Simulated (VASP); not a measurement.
Wanted: the native input for a VASP 6.6.1 run.

- Task: single point
- Functional: PBEsol
- Potentials or basis: VASP PAW PBE potentials, release 64 (Sn_d, Te)
- Cutoff: 520 eV
- k mesh: 6 × 4 × 6
- Occupations: fermi-dirac, width 0.05 eV
- Spin: no spin polarisation
- Dipole correction: no
- Further INCAR settings: ALGO = Normal; EDIFF = 1e-06; NBANDS = 35

The structure of SnTe2 lies in POSCAR:

```
SnTe2
1.0
    2.1342812621      1.2690132870      6.1678674401
   -4.0322263834      2.5908644105     12.2436479037
    0.0817504596     -2.2987968079      6.0924499685
Sn Te
2 4
Direct
    0.0066337866     -0.0011463511     -0.0012350688
    0.0059546824      0.4991026682     -0.0017437639
    0.2541126160      0.1187927166      0.2167858375
    0.7585539666      0.3791874035      0.7801400858
    0.2533042670      0.6191713546      0.2162283787
    0.7594128821      0.8787705145      0.7807727334
```

These files were run (other wordings do the same):

INCAR

```
PREC     = Accurate       # precision mode
ENCUT    = 520            # plane-wave cutoff, eV
EDIFF    = 1E-6           # SCF threshold, eV
ISMEAR   = -1             # smearing method
SIGMA    = 0.05           # smearing width, eV
LREAL    = F              # projectors in reciprocal space
LASPH    = T              # aspherical terms in the spheres
NELM     = 60             # most SCF steps
ALGO     = Normal         # electronic algorithm
ISIF     = 2              # what is computed and relaxed
LWAVE    = F              # write WAVECAR
LCHARG   = T              # write CHGCAR
GGA      = PS             # functional
LELF     = T              # ELF
LVHAR    = T            
NBANDS   = 35             # bands
```

KPOINTS

```
Automatic mesh
0
Gamma
  6 4 6
```

Potentials or basis: VASP PAW PBE potentials, release 64 (Sn_d, Te).

The run is started by

```sh
$ cat potpaw_PBE.64/Sn_d/POTCAR potpaw_PBE.64/Te/POTCAR > POTCAR
$ mpirun -np 1 vasp_std > vasp.out
```

Results of the run:

The pressure is 0.0 GPa, the largest force is 0.018 eV/Å and the band gap on the k mesh is zero (bands 26 and 27 overlap by 1.05 eV).

Caveat: the PAW data sets were made with another functional, which shifts forces and pressure a little; spin-orbit coupling is left out, which moves the levels of the heavy elements.

It took 31 min on 1 thread of Intel Xeon 8259CL, on a shared host, peak memory 0.79 GiB.
